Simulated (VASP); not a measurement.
A run of VASP 6.6.1:

INCAR

```
PREC     = Accurate       # precision mode
ENCUT    = 520            # plane-wave cutoff, eV
EDIFF    = 1E-7           # SCF threshold, eV
ISMEAR   = 0              # smearing method
SIGMA    = 0.1            # smearing width, eV
LREAL    = F              # projectors in reciprocal space
LASPH    = T              # aspherical terms in the spheres
NELM     = 80             # most SCF steps
ALGO     = Normal         # electronic algorithm
ISIF     = 2              # what is computed and relaxed
LWAVE    = F              # write WAVECAR
LCHARG   = T              # write CHGCAR
GGA      = PS             # functional
LELF     = T              # ELF
LVHAR    = T            
NBANDS   = 30             # bands
```

Contents of KPOINTS:

```
regular mesh
0
Gamma
  12 12 2
```

POSCAR

```
Al
1.0
    2.8394492406      0.0000000000      0.0000000000
   -1.4197246203      2.4590351751      0.0000000000
    0.0000000000      0.0000000000     27.7206091321
Al
12
Direct
    0.0000000000      0.0000000000      0.0000000000
    0.3333333333      0.6666666667      0.0839849601
    0.6666666667      0.3333333333      0.1669322061
    1.0000000000      1.0000000000      0.2500000000
    0.3333333333      0.6666666667      0.3330677939
    0.6666666667      0.3333333333      0.4160150399
    0.3333333333      0.6666666667      0.9160150399
    0.6666666667      0.3333333333      0.8330677939
    1.0000000000      1.0000000000      0.7500000000
    0.3333333333      0.6666666667      0.6669322061
    0.6666666667      0.3333333333      0.5839849601
    1.0000000000      1.0000000000      0.5000000000
```

Potentials or basis: VASP PAW PBE potentials, release 64 (Al).

The run is started by

```console
$ cat potpaw_PBE.64/Al/POTCAR > POTCAR
$ mpirun -np 1 vasp_std > vasp.out
```

Hardware: 1 thread of AMD EPYC 9R45 96-Core Processor (Zen 5), on a shared host.

Q: How long does it take, and how much memory?

A: Run time: 3.5 min on 1 thread of AMD EPYC 9R45 96-Core Processor (Zen 5), on a shared host, peak memory 0.37 GiB. Counts: scf iterations 18, k points 38.
